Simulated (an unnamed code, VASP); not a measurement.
TiH2 in VASP and in the unnamed code

File INCAR:

```
  ALGO = Normal
  EDIFF = 1E-6
  EDIFFG = -0.005
  ENCUT = 600
  IBRION = 2
  ISIF = 3
  ISMEAR = 0
  LASPH = T
  LCHARG = F
  LREAL = F
  LWAVE = F
  NELM = 100
  NSW = 100
  PREC = Accurate
  SIGMA = 0.1
```

The input KPOINTS:

```
k-points
0
Gamma
  18 18 18
```

The input POSCAR:

```
TiH2
1.0
   -1.5714794907      1.5714794907      2.0669868460
    1.5714794907     -1.5714794907      2.0669868460
    1.5714794907      1.5714794907     -2.0669868460
Ti H
1 2
Direct
    0.0000000000      0.0000000000      0.0000000000
    0.7500000000      0.2500000000      0.5000000000
    0.2500000000      0.7500000000      0.5000000000
```

Input for the unnamed code:

```yaml
crystal:
  lattice:
    - [-1.5714794907, 1.5714794907, 2.066986846]
    - [1.5714794907, -1.5714794907, 2.066986846]
    - [1.5714794907, 1.5714794907, -2.066986846]
  atoms:
    - { symbol: Ti, position: [0.0, 0.0, 0.0] }
    - { symbol: H, position: [0.75, 0.25, 0.5] }
    - { symbol: H, position: [0.25, 0.75, 0.5] }
basis:
  ecutwfc: 420
kpoints:
  mp_grid: { grid: [18, 18, 18] }
hamiltonian:
  xc: lda
scf:
  occupations: { method: gaussian, width: 0.1 }
output:
  forces: true
  stress: true
  eigenvalues: true
relax:
  adjacent_minimum: "off"
  f_tol: 0.005
  max_steps: 80
  cell: { stress_tol: 0.05 }
```

Alike in both runs: task relaxation of cell and atoms; functional LDA; k mesh 18 × 18 × 18; occupations gaussian, width 0.1 eV; no spin polarisation.

```csv
,VASP,unnamed code
version,VASP 6.6.1,unnamed code
potentials or method,"VASP PAW LDA potentials, release 64 (Ti_sv, H), cutoff 600 eV","scalar-relativistic, plane waves, PAW"
valence electrons in the cell,14,14
```

|  | VASP | unnamed code | unnamed code less VASP |
| --- | --- | --- | --- |
| gap on the k mesh at the Fermi level, each at its own relaxed structure (eV) | none | none | - |
| relaxed volume (Å³/atom) | 6.82 | 6.80 | -0.018 |
| relaxed cell length with the largest relative difference (Å) | 3.032 | 3.030 | -0.0024 |

LDA's correlation is that of Perdew and Zunger in VASP and of Perdew and Wang (1992) in the unnamed code. A gap of «none» marks a metal or a gap that the smearing closes.

Cost of the runs:

|  | VASP | unnamed code |
| --- | --- | --- |
| wall time | not given | 24 s |
| run on | 1 core | 1 thread |
| processor | Intel Xeon 6975P-C (Granite Rapids) | not recorded |
| launch command | `mpirun -np 1 vasp_std > vasp.out` | `dft run input.yaml --threads 1 --pin off --max-ram 2560MiB --backend cpu --events-out ev --progress --plain --runs-dir out` |

Each run was timed once on a shared host, so it is rough. The unnamed code's time covers its whole relaxation, of 4 steps. The unnamed code was a development build.
